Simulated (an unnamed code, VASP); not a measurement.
# GaMo: VASP beside the unnamed code

File INCAR:

```
SYSTEM = GaMo
PREC = Accurate
ENCUT = 600
EDIFF = 1E-7
ISMEAR = 0
SIGMA = 0.1
LREAL = .FALSE.
LASPH = .TRUE.
NELM = 80
ALGO = Fast
ISIF = 3
LWAVE = .FALSE.
LCHARG = .FALSE.
GGA = PE
IBRION = 2
NSW = 100
EDIFFG = -0.01
```

The input KPOINTS:

```
Automatic mesh
0
G
  8 8 12
  0 0 0
```

The input POSCAR:

```
GaMo
1.0
    3.1540830769     -3.4859372390      0.0000000000
    3.1540830769      3.4859372390      0.0000000000
    0.0000000000      0.0000000000      2.7767230650
Ga Mo
2 2
Direct
    0.7979698361      0.7979698361      0.5000000000
    0.2020301639      0.2020301639      0.5000000000
    0.6975606710      0.3024393290      0.0000000000
    0.3024393290      0.6975606710      0.0000000000
```

Input for the unnamed code:

```yaml
crystal:
  lattice:
    - [3.1540830769, -3.485937239, 0.0]
    - [3.1540830769, 3.485937239, 0.0]
    - [0.0, 0.0, 2.776723065]
  atoms:
    - { symbol: Ga, position: [0.7979698361, 0.7979698361, 0.5] }
    - { symbol: Ga, position: [0.2020301639, 0.2020301639, 0.5] }
    - { symbol: Mo, position: [0.697560671, 0.302439329, 0.0] }
    - { symbol: Mo, position: [0.302439329, 0.697560671, 0.0] }
basis:
  ecutwfc: 420
kpoints:
  mp_grid: { grid: [8, 8, 12] }
hamiltonian:
  xc: pbe
scf:
  occupations: { method: gaussian, width: 0.1 }
output:
  forces: true
  stress: true
  eigenvalues: true
relax:
  adjacent_minimum: "off"
  f_tol: 0.01
  max_steps: 80
  cell: { stress_tol: 0.05 }
```

Change from the starting cell: species swapped into the VIr type (Cmmm, No. 65).

Alike in both runs: task relaxation of cell and atoms; functional PBE; k mesh 8 × 8 × 12; occupations gaussian, width 0.1 eV; no spin polarisation.

|  | VASP | unnamed code |
| --- | --- | --- |
| version | VASP 6.6.1 | unnamed code |
| potentials or method | VASP PAW PBE potentials, release 64 (Ga_d, Mo_sv) | scalar-relativistic, plane waves, PAW |
| plane-wave cutoff (eV) | 600 | 420 |
| valence electrons in the cell | 54 | 54 |

```tsv
	VASP	unnamed code	unnamed code less VASP
gap on the k mesh at the Fermi level, each at its own relaxed structure (eV)	none	none	-
relaxed volume (Å³/atom)	15.34	15.31	-0.033
relaxed length of the cell vector where the two differ most in proportion (Å)	4.719	4.714	-0.0041
```

A gap of «none» marks a metal or a gap that the smearing closes.

Run times:

|  | VASP | unnamed code |
| --- | --- | --- |
| wall time | not given | 141 s |
| run on | 1 core | 1 thread |
| processor | Intel Xeon 8259CL | Arm Neoverse N1 |
| launch command | `mpirun -np 1 vasp_std > vasp.out` | `dft run input.yaml --threads 1 --pin off --max-ram 2560MiB --backend cpu --events-out ev --progress --plain --runs-dir out` |

Each time is that of a single run on a host shared with other jobs, which can slow it. The unnamed code's time covers its whole relaxation, of 5 steps. The unnamed code was a development build. These times show the scale of the cost.
